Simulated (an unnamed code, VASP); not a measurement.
**One calculation of AlRu, two programs**

```
Al Ru
1.0
     2.95389    0.00000    0.00000
     0.00000    2.95389    0.00000
     0.00000    0.00000    2.95389
Al Ru
1 1
Direct
  0.00000 0.00000 0.00000
  0.50000 0.50000 0.50000
```

Alike in both runs: task relaxation of cell and atoms; functional LDA; k mesh 14 × 14 × 14; occupations fermi-dirac, width 0.15 eV; no spin polarisation.

|  | VASP | unnamed code |
| --- | --- | --- |
| version | VASP 6.6.1 | unnamed code |
| potentials or method | VASP PAW LDA potentials, release 64 (Al, Ru_pv) | scalar-relativistic, plane waves, PAW |
| plane-wave cutoff (eV) | 600 | 420 |
| valence electrons in the cell | 17 | 19 |

```csv
,VASP,unnamed code,unnamed code less VASP
"gap on the k mesh at the Fermi level, each at its own relaxed structure (eV)",none,none,-
relaxed volume (Å³/atom),12.94,12.91,-0.033
relaxed length of the cell vector where the two differ most in proportion (Å),2.958,2.956,-0.0025
```

The unnamed code warns that its potentials were made for another functional, while VASP's fit it. LDA's correlation is that of Perdew and Zunger in VASP and of Perdew and Wang (1992) in the unnamed code. A gap of «none» marks a metal or a gap that the smearing closes. VASP's potentials hold 17 valence electrons a cell and the unnamed code's 19, so a difference there can come from the potentials and not from the codes.

How long it took:

- unnamed code: 2.4 s of wall time on 4 threads of an AMD EPYC 7R43 (Zen 3), started by `dft run input.yaml --threads 4 --pin off --max-ram 10240MiB --backend cpu --events-out ev --progress --plain --runs-dir out`.

Each time is that of a single run on a shared host, so it is rough. The unnamed code's time covers its whole relaxation, of 4 steps. The unnamed code was a development build. These times show the scale of the cost.
